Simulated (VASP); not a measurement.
**ZrO2: single point with PBEsol**

ZrO2:

```
Zr O
1.0
     0.00000    2.54471    2.54471
     2.54471    0.00000    2.54471
     2.54471    2.54471    0.00000
Zr O
1 2
Cartesian
  0.0000 0.0000 0.0000
  1.2724 1.2724 1.2724
  3.8171 3.8171 3.8171
```

| Quantity | Value |
| --- | --- |
| Program | VASP 6.6.1 |
| Task | single point |
| Functional | PBEsol |
| Potentials or basis | VASP PAW PBE potentials, release 64 (Zr_sv, O) |
| Cutoff | 600 eV |
| k mesh | 4 × 4 × 4 |
| Occupations | gaussian, width 0.01 eV |
| Spin | no spin polarisation |

| Item | Value |
| --- | --- |
| Pressure | -3.5 GPa |
| Band gap on the k mesh | 3.28 eV, indirect (least direct gap 3.71 eV) |

Levels at points of the mesh, in eV from the valence-band top:
```tsv
k point	band 10	band 11	band 12	band 13	band 14	band 15
(0.00, 0.00, 0.00)	-0.54	-0.54	-0.54	3.28	3.28	6.38
(0.50, 0.00, 0.00)	-2.51	-1.66	-1.66	3.94	3.94	6.09
(0.50, 0.50, 0.00)	-1.52	-1.52	0.00	3.71	4.70	5.83
```

Run time: 8.4 s on 1 thread of Intel Xeon 6975P-C, on a shared host, peak memory 0.17 GiB.

Caveat: the k points lie up to 0.53 Å⁻¹ apart; the PAW data sets were made with another functional, which shifts forces and pressure a little. As with any semilocal functional, this PBEsol gap is likely too small.
